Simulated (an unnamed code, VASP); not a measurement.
## TePdSe in VASP and in the unnamed code

```
Pd Se Te
1.0
     3.84299    0.00000    0.00000
    -1.92149    3.32812    0.00000
     0.00000    0.00000   30.36841
Pd Se Te
1 1 1
Direct
  0.00000 0.00000 0.29783
  0.33333 0.66667 0.34027
  0.66667 0.33333 0.25098
```

Alike in both runs: task single point; functional PBEsol; k mesh 6 × 6 × 1; occupations fermi-dirac, width 0.5 eV; no spin polarisation.

```csv
,VASP,unnamed code
version,VASP 6.6.1,unnamed code
potentials or method,"VASP PAW PBE potentials, release 64 (Pd, Se, Te)",plane waves
plane-wave cutoff (eV),520,420
valence electrons in the cell,22,50
```

|  | VASP | unnamed code | unnamed code less VASP |
| --- | --- | --- | --- |
| rms of the force components (eV/Å) | 0.176 | 0.180 | +0.0036 |

VASP's potentials were made for PBE, not for PBEsol. Atom by atom the forces differ by 0.004 eV/Å (rms over components). VASP's potentials hold 22 valence electrons a cell and the unnamed code's 50, so a difference there can come from the potentials and not from the codes.

Neither program's run includes spin-orbit coupling.

Cost of the runs:

|  | VASP | unnamed code |
| --- | --- | --- |
| wall time | not given | 4.3 s |
| run on | 1 core | 4 threads |
| processor | AMD EPYC 7R43 (Zen 3) | Arm Neoverse N1 |
| launch command | `mpirun -np 1 vasp_std > vasp.out` | `dft run input.yaml --threads 4 --pin off --max-ram 4608MiB --backend cpu --events-out ev --progress --plain --runs-dir out` |

Each run was timed once on a host shared with other jobs, which can slow it. A time includes anything else that the run computed. The unnamed code was a development build. These times show the scale of the cost.
